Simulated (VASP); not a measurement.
Write the native input for VASP 6.6.1 that does the following.

* Task: single point
* Functional: PBE
* Dispersion: D3(BJ)
* Potentials or basis: VASP PAW PBE potentials, release 64 (B, Cl)
* Cutoff: 520 eV
* k mesh: 1 × 1 × 1
* Occupations: gaussian, width 0.005 eV
* Spin: no spin polarisation
* Dipole correction: no
* Further INCAR settings: ALGO = Normal; EDIFF = 1e-06; NBANDS = 20; ISYM = 0

The structure of BCl3 lies in POSCAR:

```
BCl3
1.0
   14.0000000000      0.0000000000      0.0000000000
    0.0000000000     14.5000000000      0.0000000000
    0.0000000000      0.0000000000     15.0000000000
B Cl
1 3
Direct
    0.4695890223      0.4999162871      0.4999022413
    0.5943288926      0.4996555840      0.4992553778
    0.4074778491      0.6043658521      0.5010188981
    0.4069553045      0.3957538287      0.4994196076
```

The input as run:

INCAR

```
PREC = Accurate
ENCUT = 520
EDIFF = 1E-6
ISMEAR = 0
SIGMA = 0.005
LREAL = False
LASPH = True
NELM = 60
ALGO = Normal
ISIF = 2
LWAVE = False
LCHARG = True
GGA = PE
IVDW = 12
LELF = True
LVHAR = True
NBANDS = 20
ISYM = 0
```

KPOINTS

```
regular mesh
0
Gamma
  1 1 1
```

Potentials or basis: VASP PAW PBE potentials, release 64 (B, Cl).

Run with:

```console
$ cat potpaw_PBE.64/B/POTCAR potpaw_PBE.64/Cl/POTCAR > POTCAR
$ mpirun -np 1 vasp_gam > vasp.out
```

It gave:

```yaml
Largest_force: 0.073 eV/Å
Gap_between_the_frontier_levels: 4.98 eV
Dispersion_energy_per_atom: -0.031 eV
```

Wall time 2.3 min on 1 thread of AMD EPYC 9R45 96-Core Processor (Zen 5), on a shared host, peak memory 1.7 GiB.
